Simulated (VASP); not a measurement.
# CdF2 (Fm-3m) in VASP: electric field gradients with PBE

Aim: the electric field gradients of CdF2 with PBE.

Everything below comes from runs of VASP 6.6.1. Logs are shortened: lines on timing, memory, paths and dates and some standing lists are left out, and cuts for length are marked.

## 1. The cell of the first run

Symmetry: Fm-3m, No. 225, cubic system. Conventional cell: a = 5.388 Å, b = 5.388 Å, c = 5.388 Å, α = 90.00°, β = 90.00°, γ = 90.00°. Cd (site symmetry m-3m) has 8 F at 2.33 Å within 3.1 Å. Within 3.1 Å of F (site symmetry -43m) lie 4 Cd at 2.33 Å and 6 F at 2.69 Å.

## 2. Electric field gradients, PBE

INCAR

```
PREC     = Accurate       # precision mode
ENCUT    = 520            # plane-wave cutoff, eV
EDIFF    = 1E-8           # SCF threshold, eV
ISMEAR   = -1             # smearing method
SIGMA    = 0.02           # smearing width, eV
LREAL    = F              # projectors in reciprocal space
LASPH    = T              # aspherical terms in the spheres
NELM     = 60             # most SCF steps
ALGO     = Normal         # electronic algorithm
ISIF     = 2              # what is computed and relaxed
LWAVE    = F              # write WAVECAR
LCHARG   = F              # write CHGCAR
GGA      = PE             # functional
LEFG     = T            
NBANDS   = 20             # bands
```

KPOINTS

```
regular mesh
0
Gamma
  8 8 8
```

POSCAR

```
CdF2
1.0
    0.0000000000      2.6940000000      2.6940000000
    2.6940000000      0.0000000000      2.6940000000
    2.6940000000      2.6940000000      0.0000000000
Cd F
1 2
Direct
    0.0000000000      0.0000000000      0.0000000000
    0.2500000000      0.2500000000      0.2500000000
    0.7500000000      0.7500000000      0.7500000000
```

Potentials or basis: VASP PAW PBE potentials, release 64 (Cd, F).

Command:

```sh
$ cat potpaw_PBE.64/Cd/POTCAR potpaw_PBE.64/F/POTCAR > POTCAR
$ mpirun -np 1 vasp_std > vasp.out
```

OUTCAR:

```text
PREC = Accurate
   ENCUT = 520
   EDIFF = 1E-8
   ISMEAR = -1
   LREAL = F
   LASPH = T
   NELM = 60
   ISIF = 2
   GGA = PE

 ion  position               nearest neighbor table
   1  0.000  0.000  0.000-   3 2.33   3 2.33   3 2.33   2 2.33   3 2.33   2 2.33   2 2.33   2 2.33

   2  0.250  0.250  0.250-   1 2.33   1 2.33   1 2.33   1 2.33
   3  0.750  0.750  0.750-   1 2.33   1 2.33   1 2.33   1 2.33

  LATTYP: Found a face centered cubic cell.
 ALAT       =     5.3880000000

  Lattice vectors:

 A1 = (   0.0000000000,   2.6940000000,   2.6940000000)
 A2 = (   2.6940000000,   0.0000000000,   2.6940000000)
 A3 = (   2.6940000000,   2.6940000000,   0.0000000000)

Analysis of symmetry for initial positions (statically):
=====================================================================
 Subroutine PRICEL returns:
 Original cell was already a primitive cell.

 Routine SETGRP: Setting up the symmetry group for a
 face centered cubic supercell.

 Subroutine GETGRP returns: Found 48 space group operations
 (whereof 48 operations were pure point group operations)
 out of a pool of 48 trial point group operations.

The static configuration has the point symmetry O_h .

Analysis of symmetry for dynamics (positions and initial velocities):
=====================================================================
 Subroutine PRICEL returns:
 Original cell was already a primitive cell.

 Routine SETGRP: Setting up the symmetry group for a
 face centered cubic supercell.

 Subroutine GETGRP returns: Found 48 space group operations
 (whereof 48 operations were pure point group operations)
 out of a pool of 48 trial point group operations.

The dynamic configuration has the point symmetry O_h .

 Subroutine INISYM returns: Found 48 space group operations
 (whereof 48 operations are pure point group operations),
 and found     1 'primitive' translations

----------------------------------------------------------------------------------------

                                     Primitive cell

  volume of cell :      39.1041

  direct lattice vectors                    reciprocal lattice vectors
     0.000000000  2.694000000  2.694000000    -0.185597624  0.185597624  0.185597624
     2.694000000  0.000000000  2.694000000     0.185597624 -0.185597624  0.185597624
     2.694000000  2.694000000  0.000000000     0.185597624  0.185597624 -0.185597624

  length of vectors
     3.809891337  3.809891337  3.809891337     0.321464515  0.321464515  0.321464515

  position of ions in fractional coordinates (direct lattice)
     0.000000000  0.000000000  0.000000000
     0.250000000  0.250000000  0.250000000
     0.750000000  0.750000000  0.750000000

  ion indices of the primitive-cell ions
   primitive index   ion index
                 1           1
                 2           2
                 3           3

----------------------------------------------------------------------------------------

 KPOINTS: regular mesh

Automatic generation of k-mesh.
 Grid dimensions read from file:
 generate k-points for:    8    8    8

 Generating k-lattice:

  Cartesian coordinates                     Fractional coordinates (reciprocal lattice)
    -0.023199703  0.023199703  0.023199703     0.125000000  0.000000000  0.000000000
     0.023199703 -0.023199703  0.023199703     0.000000000  0.125000000  0.000000000
     0.023199703  0.023199703 -0.023199703     0.000000000  0.000000000  0.125000000

  Length of vectors
     0.040183064  0.040183064  0.040183064

  Shift w.r.t. Gamma in fractional coordinates (k-lattice)
     0.000000000  0.000000000  0.000000000

 Subroutine IBZKPT returns following result:
 ===========================================

 Found     29 irreducible k-points:

 Following reciprocal coordinates:
            Coordinates               Weight
  0.000000  0.000000  0.000000      1.000000
  0.125000  0.000000  0.000000      8.000000
  0.250000  0.000000  0.000000      8.000000
  0.375000  0.000000  0.000000      8.000000
  0.500000  0.000000  0.000000      4.000000
  0.125000  0.125000  0.000000      6.000000
[... 16 lines left out ...]
  0.500000  0.250000  0.125000     48.000000
 -0.375000  0.250000  0.125000     24.000000
 [... further k-points ...]
   k-points           NKPTS =     29   k-points in BZ     NKDIM =     29   number of bands    NBANDS=     20
   number of dos      NEDOS =    301   number of ions     NIONS =      3
   total plane-waves  NPLWV =  21952
   dimension x,y,z NGX =    28 NGY =   28 NGZ =   28
   dimension x,y,z NGXF=    56 NGYF=   56 NGZF=   56
   ions per type =               1   2
   NGX,Y,Z   is equivalent  to a cutoff of  12.22, 12.22, 12.22 a.u.
   NGXF,Y,Z  is equivalent  to a cutoff of  24.44, 24.44, 24.44 a.u.
 SYSTEM =  unknown system
   PREC   = accura    normal or accurate (medium, high low for compatibility)
   ISTART =      0    job   : 0-new  1-cont  2-samecut
   ICHARG =      2    charge: 1-file 2-atom 10-const
   ISPIN  =      1    spin polarized calculation?
   LNONCOLLINEAR =      F non collinear calculations
   LSORBIT =      F    spin-orbit coupling
   LASPH  =      T    aspherical Exc in radial PAW
   ENCUT  =  520.0 eV  38.22 Ry    6.18 a.u.   7.08  7.08  7.08*2*pi/ulx,y,z
   NELM   =     60;   NELMIN=  2; NELMDL= -5     # of ELM steps
   EDIFF  = 0.1E-07   stopping-criterion for ELM
   LREAL  =      F    real-space projection
   EDIFFG = 0.1E-06   stopping-criterion for IOM
   NSW    =      0    number of steps for IOM
   IBRION =     -1    ionic relax: 0-MD 1-quasi-New 2-CG
   NFREE  =      0    steps in history (QN), initial steepest desc. (CG)
   ISIF   =      2    stress and relaxation
   ISYM   =      2    0-nonsym 1-usesym 2-fastsym
   POTIM  = 0.5000    time-step for ionic-motion
   TEBEG  =    0.0;   TEEND  =   0.0 temperature during run
   PSTRESS=    0.0 pullay stress
   NELECT =      26.0000    total number of electrons
   NUPDOWN=      -1.0000    fix difference up-down
   EMIN   =  10.00;   EMAX   =-10.00  energy-range for DOS
   EFERMI =   0.00;   METHOD = LEGACY
   ISMEAR =    -1;   SIGMA  =   0.02  broadening in eV -4-tet -1-fermi 0-gaus
   EFERMI_NEDOS =   21; number of points for ismear=-14 and -15
   IALGO  =     38    algorithm
   IMIX   =      4    mixing-type and parameters
     AMIX     =   0.40;   BMIX     =  1.00
     AMIX_MAG =   1.60;   BMIX_MAG =  1.00
  volume/ion in A,a.u.               =      13.03        87.96
  Fermi-wavevector in a.u.,A,eV,Ry     =   1.428867  2.700166 27.778468  2.041660
  Thomas-Fermi vector in A             =   2.548882
   LORBIT       =      0    0 simple, 1 ext, 2 COOP (PROOUT), +10 PAW based schemes
   GGA     = PE    functional components
   LHFCALC =     F    Hartree Fock is set to
   AEXX    =    0.0000 exact exchange contribution
   IVDW    =     0    specifies the selected vdW correction
   LEPSILON=     F    determine dielectric tensor
   LRPA    =     F    only Hartree local field effects (RPA)
 non-spin polarized calculation
  energy-cutoff  :      520.00
  volume of cell :       39.10
 maximum number of plane-waves:      1067
   NGX = 15   NGY = 15   NGZ = 15

 number of electron      25.9999990 magnetization

 Free energy of the ion-electron system (eV)
  ---------------------------------------------------
  ext. energy  EPLUGINS =         0.00000000
  ---------------------------------------------------
  free energy    TOTEN  =       -10.85937010 eV

  energy without entropy =      -10.85937010  energy(sigma->0) =      -10.85937010

 E-fermi :  -0.8755     XC(G=0): -10.4121

 val. band max:       -1.3114844161   @ k =  -0.2500   0.5000   0.2500
 cond. band min:       1.7564597534   @ k =   0.0000   0.0000   0.0000
 fundamental gap:      3.0679441694
 Fermi energy:        -0.8755061494

 k-point     1 :       0.0000    0.0000    0.0000
  band No.  band energies     occupation
      1     -22.1167      2.00000
      2     -21.0119      2.00000
      3      -6.9268      2.00000
      4      -6.9268      2.00000
      5      -6.9268      2.00000
      6      -5.7192      2.00000
[... 12 lines left out ...]
     19      18.5864      0.00000
     20      18.5864      0.00000

 k-point     2 :       0.1250    0.0000    0.0000
  band No.  band energies     occupation
      1     -22.0668      2.00000
      2     -21.0555      2.00000
      3      -6.8679      2.00000
      4      -6.8679      2.00000
      5      -6.7611      2.00000
      6      -5.7371      2.00000
[... 498 lines left out ...]
 k-point    24 :      -0.3750    0.2500    0.1250
  band No.  band energies     occupation
      1     -21.5489      2.00000
      2     -21.5115      2.00000
      3      -6.4721      2.00000
      4      -6.3622      2.00000
      5      -5.7757      2.00000
      6      -5.7530      2.00000
[... 12 lines left out ...]
     19      17.4033      0.00000
     20      20.9780      0.00000

 [... further k-points ...]
[... 5 lines left out ...]
  --------------------------------------------------------------------------------------
  -------------------------------------------------------------------------------------
  Total        1.5111459      1.5111459      1.5111459      0.0000000      0.0000000      0.0000000
  in kB       61.9147622     61.9147622     61.9147622      0.0000000      0.0000000      0.0000000
  external PRESSURE =      61.9147622 kB  Pullay stress =       0.0000000 kB

 VOLUME and BASIS-vectors are now :
 -----------------------------------------------------------------------------
  energy-cutoff  :      520.00
  volume of cell :       39.10
      direct lattice vectors                 reciprocal lattice vectors
     0.000000000  2.694000000  2.694000000    -0.185597624  0.185597624  0.185597624
     2.694000000  0.000000000  2.694000000     0.185597624 -0.185597624  0.185597624
     2.694000000  2.694000000  0.000000000     0.185597624  0.185597624 -0.185597624

 POSITION                                       TOTAL-FORCE (eV/Angst)
 -----------------------------------------------------------------------------------
      0.00000      0.00000      0.00000        -0.000000      0.000000     -0.000000
      1.34700      1.34700      1.34700         0.000000      0.000000     -0.000000
      4.04100      4.04100      4.04100        -0.000000     -0.000000      0.000000
 -----------------------------------------------------------------------------------
    total drift:                                0.000000      0.000000      0.000000

  FREE ENERGIE OF THE ION-ELECTRON SYSTEM (eV)
  ---------------------------------------------------
  free  energy   TOTEN  =       -10.8593700962 eV

  energy  without entropy=      -10.8593700962  energy(sigma->0) =      -10.85937010

 Electric field gradients (V/A^2)
---------------------------------------------------------------------
 ion       V_xx      V_yy      V_zz      V_xy      V_xz      V_yz
---------------------------------------------------------------------
   1      -0.000    -0.000     0.000    -0.002    -0.002    -0.002
   2       0.000     0.000     0.000     0.008     0.008     0.008
   3       0.000     0.000     0.000     0.008     0.008     0.008
---------------------------------------------------------------------

 Electric field gradients after diagonalization (V/A^2)
 (convention: |V_zz| > |V_xx| > |V_yy|)
----------------------------------------------------------------------
 ion       V_xx      V_yy      V_zz     asymmetry (V_yy - V_xx)/ V_zz
----------------------------------------------------------------------
   1       0.002     0.002    -0.004       0.000
   2      -0.008    -0.008     0.017       0.000
   3      -0.008    -0.008     0.017       0.000
----------------------------------------------------------------------

           NMR quadrupolar parameters

 Cq : quadrupolar parameter    Cq=e*Q*V_zz/h
 eta: asymmetry parameters     (V_yy - V_xx)/ V_zz
 Q  : nuclear electric quadrupole moment in mb (millibarn)
----------------------------------------------------------------------
 ion       Cq(MHz)       eta       Q (mb)
----------------------------------------------------------------------
   1      -0.000       0.000       1.000
   2       0.000       0.000       1.000
   3       0.000       0.000       1.000
----------------------------------------------------------------------
```

It took 13 s on 1 thread of Intel Xeon 6975P-C (Granite Rapids), shared host; peak memory 0.16 GiB.

Results:

* Free energy: -10.8594 eV
* Pressure: 6.2 GPa
* Band gap on the k mesh: 3.07 eV (least direct gap 3.57 eV)
* Largest electric field gradient by atom: under 0.05 V/Å² on every atom

Caveat: the cell stands under pressure. A k mesh can miss the band edges.
